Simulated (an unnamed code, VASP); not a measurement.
# One calculation of Zn3N4, two programs

```
Zn N
1.0
     4.09959    0.00000    0.00000
     0.00000    4.09959    0.00000
     0.00000    0.00000    4.09959
Zn N
3 4
Direct
  0.50000 0.50000 0.00000
  0.00000 0.50000 0.50000
  0.50000 0.00000 0.50000
  0.50000 0.50000 0.50000
  0.50000 0.00000 0.00000
  0.00000 0.50000 0.00000
  0.00000 0.00000 0.50000
```

Alike in both runs: task relaxation of cell and atoms; functional PBE; k mesh 4 × 4 × 4; occupations gaussian, width 0.1 eV; no spin polarisation.

|  | VASP | unnamed code |
| --- | --- | --- |
| version | VASP 6.6.1 | unnamed code |
| potentials or method | VASP PAW PBE potentials, release 64 (Zn, N) | scalar-relativistic, plane waves, PAW |
| plane-wave cutoff (eV) | 600 | 420 |
| valence electrons in the cell | 56 | 56 |

VASP gave:

```
gap on the k mesh at the Fermi level, each at its own relaxed structure (eV)  : none
relaxed volume (Å³/atom)                                                      : 10.70
relaxed length of the cell vector where the two differ most in proportion (Å) : 4.216
```

Estimate the unnamed code's values.

gap on the k mesh at the Fermi level, each at its own relaxed structure (eV): none; relaxed volume (Å³/atom): 10.64; relaxed length of the cell vector where the two differ most in proportion (Å): 4.207.

A gap of «none» marks a metal or a gap that the smearing closes.

The k mesh is coarse, so the values compare programs but aren't converged.

Time and hardware:

- unnamed code: 7.4 s of wall time on 1 thread of an Intel Xeon 6975P-C (Granite Rapids), started by `dft run input.yaml --threads 1 --pin off --max-ram 2048MiB --backend cpu --events-out ev --progress --plain --runs-dir out`.

Each run was timed once on a shared host, so it is rough. The unnamed code's time covers its whole relaxation, of 7 steps. The unnamed code was a development build. These times show the scale of the cost.
